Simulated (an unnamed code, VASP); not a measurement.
## Two plane-wave programs on FeO

Contents of INCAR:

```
SYSTEM = FeO
PREC = Accurate
ENCUT = 600
EDIFF = 1E-6
ISMEAR = -1
SIGMA = 0.1
LREAL = .False.
LASPH = .True.
NELM = 200
ALGO = Normal
ISIF = 2
LWAVE = .False.
LCHARG = .False.
ISPIN = 2
MAGMOM = 3.5 0
LORBIT = 11
LMAXMIX = 4
GGA = PE
IVDW = 13
NBANDS = 18
GGA_COMPAT = .False.
```

The input KPOINTS:

```
regular mesh
0
Gamma
  14 14 14
  0 0 0
```

Contents of POSCAR:

```
FeO
1.0
    1.4428798550      0.8330470770      2.5195772800
   -1.4428798550      0.8330470770      2.5195772800
    0.0000000000     -1.6660941445      2.5195772800
Fe O
1 1
Direct
    0.0000000000      0.0000000000      0.0000000000
    0.5000000000      0.5000000000      0.5000000000
```

Input for the unnamed code:

```yaml
crystal:
  lattice:
    - [1.442879855, 0.8330470769999999, 2.51957728]
    - [-1.442879855, 0.8330470769999999, 2.51957728]
    - [0.0, -1.6660941445, 2.51957728]
  atoms:
    - { symbol: Fe, position: [0.0, 0.0, 0.0], spin: 3.5 }
    - { symbol: O, position: [0.5, 0.5, 0.5] }
basis:
  ecutwfc: 435.382179935808
kpoints:
  mp_grid:
    grid: [14, 14, 14]
hamiltonian:
  xc: pbe
  dispersion: d4
magnetization:
  spin_polarized: true
scf:
  occupations:
    method: fermi_dirac
    width: 0.1
```

Alike in both runs: task single point; functional PBE; dispersion D4; k mesh 14 × 14 × 14; occupations fermi-dirac, width 0.1 eV; collinear spin.

|  | VASP | unnamed code |
| --- | --- | --- |
| version | VASP 6.6.1 | unnamed code |
| potentials or method | VASP PAW PBE potentials, release 64 (Fe, O), cutoff 600 eV | plane waves, PAW |
| valence electrons in the cell | 14 | 22 |

```csv
,VASP,unnamed code,unnamed code less VASP
net moment per atom (μB),1.95,1.96,+0.005
size of the moment on the site where the two differ most (μB),3.53,3.34,-0.189
```

Site moments also hang on the region over which each program counts them. VASP's potentials hold 14 valence electrons a cell and the unnamed code's 22, so a difference there can come from the potentials and not from the codes.
